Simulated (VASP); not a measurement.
# C in VASP: single point with r2SCAN

Aim: the single point of C with r2SCAN.

Everything below comes from runs of VASP 6.6.1. Logs are shortened: lines on timing, memory, paths and dates and some standing lists are left out, and cuts for length are marked.

## (1) The cell of the first run

The cell holds a slab with vacuum, 2 atoms: a = 2.456 Å, b = 2.456 Å, c = 21.033 Å, α = 90.00°, β = 90.00°, γ = 120.00°.

## (2) Single point, r2SCAN

Input file POSCAR:

```
C
1.0
    2.4556490770      0.0000000000      0.0000000000
   -1.2278245385      2.1266544835      0.0000000000
    0.0000000000      0.0000000000     21.0325111990
C
2
Direct
    0.3333333333      0.6666666667      0.6983621187
    1.0000000000      0.0000000000      0.6983760919
```

Input file INCAR.step1:

```
SYSTEM = C
ALGO = Normal ; DIPOL = 0.5 0.5 0.698
EDIFF = 1E-5 ; ENCUT = 580
GGA = PE ; GGA_COMPAT = .FALSE.
IDIPOL = 3 ; ISMEAR = 0
LASPH = .TRUE. ; LCHARG = .FALSE.
LDIPOL = .TRUE. ; LREAL = .FALSE.
LWAVE = .TRUE. ; NBANDS = 11
NELM = 120 ; NELMDL = -8
PREC = Accurate ; SIGMA = 0.04
```

Input file INCAR.step2:

```
SYSTEM = C
ALGO = Normal ; DIPOL = 0.5 0.5 0.698
EDIFF = 1E-6 ; ENCUT = 580
GGA_COMPAT = .FALSE. ; IDIPOL = 3
ISIF = 2 ; ISMEAR = 0
ISTART = 1 ; LASPH = .TRUE.
LCHARG = .TRUE. ; LDIPOL = .TRUE.
LELF = .TRUE. ; LMIXTAU = .TRUE.
LREAL = .FALSE. ; LVACPOTAV = .TRUE.
LVHAR = .TRUE. ; LWAVE = .FALSE.
METAGGA = R2SCAN ; NBANDS = 11
NELM = 120 ; PREC = Accurate
SIGMA = 0.04
```

Input file KPOINTS:

```
k-points
0
G
  15 15 1
  0 0 0
```

Potentials or basis: VASP PAW PBE potentials, release 64 (C).

The run is started by

```
> cat potpaw_PBE.64/C/POTCAR > POTCAR
> cp INCAR.step1 INCAR
> mpirun -np 1 vasp_std > vasp.out
> cp INCAR.step2 INCAR
> mpirun -np 1 vasp_std > vasp.out
```

OUTCAR:

```text
SYSTEM = C
   EDIFF = 1E-6
   ENCUT = 580
   ISIF = 2
   ISMEAR = 0
   ISTART = 1
   LASPH = .TRUE.
   LREAL = .FALSE.
   METAGGA = R2SCAN
   NELM = 120
   PREC = Accurate

 ion  position               nearest neighbor table
   1  0.333  0.667  0.698-   2 1.42   2 1.42   2 1.42
   2  0.000  0.000  0.698-   1 1.42   1 1.42   1 1.42

  LATTYP: Found a hexagonal cell.
 ALAT       =     2.4556490770
 C/A-ratio  =     8.5649498522

  Lattice vectors:

 A1 = (   2.4556490770,   0.0000000000,   0.0000000000)
 A2 = (  -1.2278245385,   2.1266544835,   0.0000000000)
 A3 = (   0.0000000000,   0.0000000000,  21.0325111990)

Analysis of symmetry for initial positions (statically):
=====================================================================
 Subroutine PRICEL returns:
 Original cell was already a primitive cell.

 Routine SETGRP: Setting up the symmetry group for a
 hexagonal supercell.

 Subroutine GETGRP returns: Found 12 space group operations
 (whereof  6 operations were pure point group operations)
 out of a pool of 24 trial point group operations.

The static configuration has the point symmetry C_3v.
 The point group associated with its full space group is D_3d.

Analysis of symmetry for dynamics (positions and initial velocities):
=====================================================================
 Subroutine PRICEL returns:
 Original cell was already a primitive cell.

 Routine SETGRP: Setting up the symmetry group for a
 hexagonal supercell.

 Subroutine GETGRP returns: Found 12 space group operations
 (whereof  6 operations were pure point group operations)
 out of a pool of 24 trial point group operations.

The dynamic configuration has the point symmetry C_3v.
 The point group associated with its full space group is D_3d.

 Subroutine INISYM returns: Found 12 space group operations
 (whereof  6 operations are pure point group operations),
 and found     1 'primitive' translations

----------------------------------------------------------------------------------------

                                     Primitive cell

  volume of cell :     109.8384

  direct lattice vectors                    reciprocal lattice vectors
     2.455649077  0.000000000  0.000000000     0.407224310  0.235111065  0.000000000
    -1.227824538  2.126654483  0.000000000     0.000000000  0.470222130  0.000000000
     0.000000000  0.000000000 21.032511199     0.000000000  0.000000000  0.047545440

  length of vectors
     2.455649077  2.455649077 21.032511199     0.470222130  0.470222130  0.047545440

  position of ions in fractional coordinates (direct lattice)
     0.333333333  0.666666667  0.698362119
     0.000000000  0.000000000  0.698376092

  ion indices of the primitive-cell ions
   primitive index   ion index
                 1           1
                 2           2

----------------------------------------------------------------------------------------

 KPOINTS: k-points

Automatic generation of k-mesh.
 Grid dimensions read from file:
 generate k-points for:   15   15    1

 Generating k-lattice:

  Cartesian coordinates                     Fractional coordinates (reciprocal lattice)
     0.027148287  0.015674071  0.000000000     0.066666667 -0.000000000  0.000000000
     0.000000000  0.031348142  0.000000000     0.000000000  0.066666667  0.000000000
     0.000000000  0.000000000  0.047545440     0.000000000  0.000000000  1.000000000

  Length of vectors
     0.031348142  0.031348142  0.047545440

  Shift w.r.t. Gamma in fractional coordinates (k-lattice)
     0.000000000  0.000000000  0.000000000

 Subroutine IBZKPT returns following result:
 ===========================================

 Found     27 irreducible k-points:

 Following reciprocal coordinates:
            Coordinates               Weight
  0.000000  0.000000  0.000000      1.000000
  0.066667  0.000000  0.000000      6.000000
  0.133333  0.000000  0.000000      6.000000
  0.200000  0.000000  0.000000      6.000000
  0.266667  0.000000  0.000000      6.000000
  0.333333  0.000000  0.000000      6.000000
[... 16 lines left out ...]
  0.333333  0.200000  0.000000     12.000000
  0.400000  0.200000  0.000000      6.000000
 [... further k-points ...]
   k-points           NKPTS =     27   k-points in BZ     NKDIM =     27   number of bands    NBANDS=     11
   number of dos      NEDOS =    301   number of ions     NIONS =      2
   total plane-waves  NPLWV =  67200
   dimension x,y,z NGX =    20 NGY =   20 NGZ =  168
   dimension x,y,z NGXF=    40 NGYF=   40 NGZF=  336
   ions per type =               2
   NGX,Y,Z   is equivalent  to a cutoff of  13.54, 13.54, 13.28 a.u.
   NGXF,Y,Z  is equivalent  to a cutoff of  27.08, 27.08, 26.56 a.u.
 SYSTEM =  C
   PREC   = accura    normal or accurate (medium, high low for compatibility)
   ISTART =      1    job   : 0-new  1-cont  2-samecut
   ICHARG =      0    charge: 1-file 2-atom 10-const
   ISPIN  =      1    spin polarized calculation?
   LNONCOLLINEAR =      F non collinear calculations
   LSORBIT =      F    spin-orbit coupling
   LASPH  =      T    aspherical Exc in radial PAW
   ENCUT  =  580.0 eV  42.63 Ry    6.53 a.u.   4.82  4.82 41.30*2*pi/ulx,y,z
   NELM   =    120;   NELMIN=  2; NELMDL=  0     # of ELM steps
   EDIFF  = 0.1E-05   stopping-criterion for ELM
   LREAL  =      F    real-space projection
   EDIFFG = 0.1E-04   stopping-criterion for IOM
   NSW    =      0    number of steps for IOM
   IBRION =     -1    ionic relax: 0-MD 1-quasi-New 2-CG
   NFREE  =      0    steps in history (QN), initial steepest desc. (CG)
   ISIF   =      2    stress and relaxation
   ISYM   =      2    0-nonsym 1-usesym 2-fastsym
   POTIM  = 0.5000    time-step for ionic-motion
   TEBEG  =    0.0;   TEEND  =   0.0 temperature during run
   PSTRESS=    0.0 pullay stress
   NELECT =       8.0000    total number of electrons
   NUPDOWN=      -1.0000    fix difference up-down
   EMIN   =  10.00;   EMAX   =-10.00  energy-range for DOS
   EFERMI =   0.00;   METHOD = LEGACY
   ISMEAR =     0;   SIGMA  =   0.04  broadening in eV -4-tet -1-fermi 0-gaus
   EFERMI_NEDOS =   21; number of points for ismear=-14 and -15
   IALGO  =     38    algorithm
   IMIX   =      4    mixing-type and parameters
     AMIX     =   0.40;   BMIX     =  1.00
     AMIX_MAG =   1.60;   BMIX_MAG =  1.00
  volume/ion in A,a.u.               =      54.92       370.61
  Fermi-wavevector in a.u.,A,eV,Ry     =   0.683681  1.291969  6.359627  0.467419
  Thomas-Fermi vector in A             =   1.763115
   LORBIT       =      0    0 simple, 1 ext, 2 COOP (PROOUT), +10 PAW based schemes
   METAGGA = R2SCAN    functional components
   LHFCALC =     F    Hartree Fock is set to
   AEXX    =    0.0000 exact exchange contribution
   IVDW    =     0    specifies the selected vdW correction
   LEPSILON=     F    determine dielectric tensor
   LRPA    =     F    only Hartree local field effects (RPA)
 non-spin polarized calculation
 Gauss-broadening in eV      SIGMA  =   0.04
  energy-cutoff  :      580.00
  volume of cell :      109.84
 maximum number of plane-waves:      3513
 NGX is ok and might be reduce to    20

 number of electron       8.0000000 magnetization

 dipolmoment           0.000000      0.000000     -0.000000 electrons x Angstroem

 Free energy of the ion-electron system (eV)
  ---------------------------------------------------
  ext. energy  EPLUGINS =         0.00000000
  ---------------------------------------------------
  free energy    TOTEN  =       -19.84379318 eV

  energy without entropy =      -19.84339197  energy(sigma->0) =      -19.84359258

 E-fermi :  -2.8287     XC(G=0):  -2.0560

 val. band max:       -2.8287271663   @ k =   0.3333   0.3333   0.0000
 cond. band min:      -2.8287237419   @ k =   0.3333   0.3333   0.0000
 fundamental gap:      0.0000034244
 Fermi energy:        -2.8287254543

 k-point     1 :       0.0000    0.0000    0.0000
  band No.  band energies     occupation
      1     -23.7019      2.00000
      2     -10.9788      2.00000
      3      -6.0642      2.00000
      4      -6.0642      2.00000
      5       0.8021      0.00000
      6       1.5205      0.00000
      7       1.6433      0.00000
      8       2.5524      0.00000
      9       2.9171      0.00000
     10       4.4692      0.00000
     11       5.0012      0.00000

 k-point     2 :       0.0667    0.0000    0.0000
  band No.  band energies     occupation
      1     -23.5901      2.00000
      2     -10.8453      2.00000
      3      -6.5240      2.00000
      4      -6.3034      2.00000
      5       0.9475      0.00000
      6       1.6672      0.00000
      7       1.7908      0.00000
      8       2.6989      0.00000
      9       3.0635      0.00000
     10       4.6148      0.00000
     11       5.1435      0.00000

 k-point     3 :       0.1333    0.0000    0.0000
  band No.  band energies     occupation
      1     -23.2555      2.00000
      2     -10.4468      2.00000
      3      -7.7415      2.00000
      4      -6.9082      2.00000
      5       1.3840      0.00000
      6       2.1069      0.00000
      7       2.2333      0.00000
      8       3.1379      0.00000
      9       3.5029      0.00000
     10       5.0507      0.00000
     11       5.5618      0.00000

 k-point     4 :       0.2000    0.0000    0.0000
  band No.  band energies     occupation
      1     -22.7006      2.00000
      2      -9.7904      2.00000
      3      -9.4042      2.00000
      4      -7.6624      2.00000
      5       2.1112      0.00000
      6       2.8380      0.00000
      7       2.9708      0.00000
      8       3.8672      0.00000
      9       4.2342      0.00000
     10       5.7661      0.00000
     11       5.8101      0.00000

 k-point     5 :       0.2667    0.0000    0.0000
  band No.  band energies     occupation
      1     -21.9302      2.00000
      2     -11.2588      2.00000
      3      -8.8923      2.00000
      4      -8.3949      2.00000
      5       3.1271      0.00000
      6       3.8360      0.00000
      7       4.0028      0.00000
      8       4.5091      0.00000
      9       4.9407      0.00000
     10       5.2365      0.00000
     11       5.5972      0.00000
[... 211 lines left out ...]
 k-point    21 :       0.2000    0.2000    0.0000
  band No.  band energies     occupation
      1     -20.7392      2.00000
      2     -12.4262      2.00000
      3     -10.7828      2.00000
      4      -7.5220      2.00000
      5       2.4722      0.00000
      6       4.7262      0.00000
      7       5.4495      0.00000
      8       5.6260      0.00000
      9       6.4716      0.00000
     10       6.8732      0.00000
     11       8.3205      0.00000

 k-point    22 :       0.2667    0.2000    0.0000
  band No.  band energies     occupation
      1     -19.6825      2.00000
      2     -13.7947      2.00000
      3     -11.6541      2.00000
      4      -6.3550      2.00000
      5       0.8697      0.00000
      6       6.1657      0.00000
      7       6.8601      0.00000
      8       7.0997      0.00000
      9       7.8733      0.00000
     10       8.3241      0.00000
     11       8.8740      0.00000

 k-point    23 :       0.3333    0.2000    0.0000
  band No.  band energies     occupation
      1     -18.4732      2.00000
      2     -15.3014      2.00000
      3     -12.1126      2.00000
      4      -5.1401      2.00000
      5      -0.6327      0.00000
      6       7.8622      0.00000
      7       8.3798      0.00000
      8       8.7024      0.00000
      9       8.8747      0.00000
     10       9.3933      0.00000
     11      10.0841      0.00000

 k-point    24 :       0.4000    0.2000    0.0000
  band No.  band energies     occupation
      1     -17.5168      2.00000
      2     -16.3737      2.00000
      3     -12.2555      2.00000
      4      -4.4457      2.00000
      5      -1.4283      0.00000
      6       8.6219      0.00000
      7       9.0923      0.00000
      8       9.7091      0.00000
      9       9.8758      0.00000
     10      10.7703      0.00000
     11      10.9163      0.00000

 [... further k-points ...]

------------------------ aborting loop because EDIFF is reached ----------------------------------------

 vacuum level on the upper side and lower side of the slab       (xc-potential included)        -0.040        -0.038

  FORCE on cell =-STRESS in cart. coord.  units (eV):
  Direction    XX          YY          ZZ          XY          YZ          ZX
  --------------------------------------------------------------------------------------
  -------------------------------------------------------------------------------------
  Total        0.0812195      0.0812195     -0.0406132      0.0000000      0.0000000     -0.0000000
  in kB        1.1847224      1.1847224     -0.5924108      0.0000000      0.0000000     -0.0000000
  external PRESSURE =       0.5923446 kB  Pullay stress =       0.0000000 kB

 VOLUME and BASIS-vectors are now :
 -----------------------------------------------------------------------------
  energy-cutoff  :      580.00
  volume of cell :      109.84
      direct lattice vectors                 reciprocal lattice vectors
     2.455649077  0.000000000  0.000000000     0.407224310  0.235111065  0.000000000
    -1.227824538  2.126654483  0.000000000     0.000000000  0.470222130  0.000000000
     0.000000000  0.000000000 21.032511199     0.000000000  0.000000000  0.047545440

 POSITION                                       TOTAL-FORCE (eV/Angst)
 -----------------------------------------------------------------------------------
     -0.00000      1.41777     14.68831         0.000000      0.000000      0.005064
      0.00000      0.00000     14.68860        -0.000000      0.000000     -0.005064
 -----------------------------------------------------------------------------------
    total drift:                                0.000001     -0.000001     -0.000010

  FREE ENERGIE OF THE ION-ELECTRON SYSTEM (eV)
  ---------------------------------------------------
  free  energy   TOTEN  =       -19.8437931760 eV

  energy  without entropy=      -19.8433919745  energy(sigma->0) =      -19.84359258

 vacuum level on the upper side and lower side of the slab         1.439         1.439
```

Wall time 3.4 min (1 thread of Intel Xeon 8481C, shared host); peak memory 0.27 GiB.

Results:

```yaml
Free_energy: -19.8438 eV
Largest_force: 0.005 eV/Å
Band_gap_on_the_k_mesh: zero (filled and empty bands touch)
Work_function_of_the_upper_face: 4.27 eV
Work_function_of_the_lower_face: 4.27 eV
```

Forces on the atoms (eV/Å):
```
C    0.000  0.000  0.005
C    0.000  0.000 -0.005
```

Levels at points of the mesh, in eV from the Fermi level:
```
           k point  band 1  band 2  band 3  band 4  band 5  band 6  band 7  band 8
(0.00, 0.00, 0.00)  -20.87   -8.15   -3.24   -3.24    3.63    4.35    4.47    5.38
```

Caveat: the PAW data sets were made with another functional, which shifts forces and pressure a little.
